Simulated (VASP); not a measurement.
A run of VASP 6.6.1 is set up as follows.

POSCAR

```
BP
1.0
   -0.0874149946      2.2943164735      2.2943164735
    2.2943164735     -0.0874149946      2.2943164735
    2.2943164735      2.2943164735     -0.0874149946
B P
1 1
Direct
   -0.0011357200     -0.0011357200     -0.0011357200
    0.2511357200      0.2511357200      0.2511357200
```

File INCAR.step1:

```
  ALGO = Normal
  EDIFF = 1E-5
  ENCUT = 520
  GGA = PE
  ISIF = 2
  ISMEAR = 0
  LASPH = T
  LREAL = F
  LWAVE = T
  NBANDS = 11
  NELM = 80
  PREC = Accurate
  SIGMA = 0.01
```

INCAR.step2

```
  ALGO = Normal
  EDIFF = 1E-6
  ENCUT = 520
  GGA = PE
  HFSCREEN = 0.2079
  ISIF = 2
  ISMEAR = 0
  ISTART = 1
  LASPH = T
  LCHARG = T
  LELF = T
  LHFCALC = T
  LREAL = F
  LVHAR = T
  LWAVE = F
  NBANDS = 11
  NELM = 80
  PREC = Accurate
  PRECFOCK = Normal
  SIGMA = 0.01
```

Contents of KPOINTS:

```
k-points
0
Gamma
  6 6 6
```

Potentials or basis: VASP PAW PBE potentials, release 64 (B, P).

Launch:

```bash
$ cat potpaw_PBE.64/B/POTCAR potpaw_PBE.64/P/POTCAR > POTCAR
$ cp INCAR.step1 INCAR
$ mpirun -np 1 vasp_std > vasp.out
$ cp INCAR.step2 INCAR
$ mpirun -np 1 vasp_std > vasp.out
```

(1) What does it give for the largest force?

(2) Predict the pressure.

(3) What does it give for the band gap on the k mesh?

## Answers

(1) 0.019 eV/Å.

(2) -14.2 GPa.

(3) 1.81 eV (least direct gap 3.74 eV).

Caveat: the cell differs from its parent crystal (epitaxial 111 strain +5.0%); the cell stands under tension; the PAW data sets were made with another functional, which shifts forces and pressure a little.

Run time: the HSE06 single point behind this (2 atoms in its input) took 14 min of wall time on one MPI rank of Intel Xeon Platinum 8259CL (Skylake/Cascade Lake). The host was shared with other jobs.
